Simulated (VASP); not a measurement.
Input of a VASP 6.6.1 run:

INCAR

```
  ALGO = Normal
  DIPOL = 0.5 0.5 0.637
  EDIFF = 1E-6
  ENCUT = 520
  GGA = PE
  GGA_COMPAT = F
  IDIPOL = 3
  ISIF = 2
  ISMEAR = 0
  ISPIN = 2
  IVDW = 12
  LASPH = T
  LCHARG = F
  LDIPOL = T
  LORBIT = 11
  LREAL = F
  LWAVE = F
  MAGMOM = 1 0 0 0
  NBANDS = 16
  NELM = 200
  NELMDL = -8
  PREC = Accurate
  SIGMA = 0.05
```

KPOINTS

```
k-points
0
Gamma
  3 3 1
```

The input POSCAR:

```
H3C
1.0
    5.9085268334      0.0000000000      0.0000000000
    0.0000000000      6.5169368715      0.0000000000
    0.0000000000      0.0000000000     24.1809669451
C H
1 3
Direct
    0.5002147793      0.5963781234      0.6263855203
    0.4925407848      0.7648175289      0.6225110143
    0.3514154903      0.5445183329      0.6498187403
    0.6563971136      0.5550378327      0.6484074439
```

Potentials or basis: VASP PAW PBE potentials, release 64 (C, H).

Run with:

```console
$ cat potpaw_PBE.64/C/POTCAR potpaw_PBE.64/H/POTCAR > POTCAR
$ mpirun -np 1 vasp_std > vasp.out
```

Problem. Estimate the largest force.

Solution. 2.231 eV/Å.

Problem. Estimate the gap between the frontier levels.

Solution. 2.73 eV (least direct gap 2.74 eV).

Forces on the atoms (eV/Å):
```
C   -0.020  1.110  1.935
H    0.003 -0.238 -0.748
H   -0.102 -0.443 -0.592
H    0.119 -0.428 -0.595
```

The PBE+D3(BJ) single point behind this (4 atoms in its input) took 6.3 min of wall time on one MPI rank of Intel Xeon (Emerald Rapids). The host was shared with other jobs, which can slow a run.
